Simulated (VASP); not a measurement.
Write the native input for VASP 6.6.1 that does the following.

| Item | Value |
| --- | --- |
| Task | single point |
| Functional | LDA |
| Potentials or basis | VASP PAW LDA potentials, release 64 (Ba_sv, O) |
| Cutoff | 600 eV |
| k mesh | 4 × 4 × 4 |
| Occupations | gaussian, width 0.01 eV |
| Spin | no spin polarisation |
| Dipole correction | no |
| Further INCAR settings | ALGO = Normal; EDIFF = 1e-06; NBANDS = 15 |

The structure of BaO lies in POSCAR:

```
BaO
1.0
    0.0000000000      2.7719426831      2.7719426831
    2.7719426831      0.0000000000      2.7719426831
    2.7719426831      2.7719426831      0.0000000000
Ba O
1 1
Direct
    0.0000000000      0.0000000000      0.0000000000
    0.5000000000      0.5000000000      0.5000000000
```

One way to write it, as run:

INCAR

```
SYSTEM = BaO
PREC     = Accurate       ! precision mode
ENCUT    = 600            ! plane-wave cutoff, eV
EDIFF    = 1E-6           ! SCF threshold, eV
ISMEAR   = 0              ! smearing method
SIGMA    = 0.01           ! smearing width, eV
LREAL    = .FALSE.        ! projectors in reciprocal space
LASPH    = .TRUE.         ! aspherical terms in the spheres
NELM     = 120            ! most SCF steps
ALGO     = Normal         ! electronic algorithm
ISIF     = 2              ! what is computed and relaxed
LWAVE    = .FALSE.        ! write WAVECAR
LCHARG   = .FALSE.        ! write CHGCAR
GGA      = CA             ! functional
NBANDS   = 15             ! bands
GGA_COMPAT= .FALSE.
```

KPOINTS

```
regular mesh
0
G
  4 4 4
  0 0 0
```

Potentials or basis: VASP PAW LDA potentials, release 64 (Ba_sv, O).

Command:

```console
$ cat potpaw_LDA.64/Ba_sv/POTCAR potpaw_LDA.64/O/POTCAR > POTCAR
$ mpirun -np 1 vasp_std > vasp.out
```

It gave:

* Pressure: -2.8 GPa
* Band gap on the k mesh: 1.83 eV, direct

Caveat: the k points lie up to 0.49 Å⁻¹ apart; spin-orbit coupling is left out, which moves the levels of the heavy elements.

Run time: 4.9 s on 1 thread of AMD EPYC 7R43 64-Core Processor (Zen 3) (shared host), peak memory 0.12 GiB.
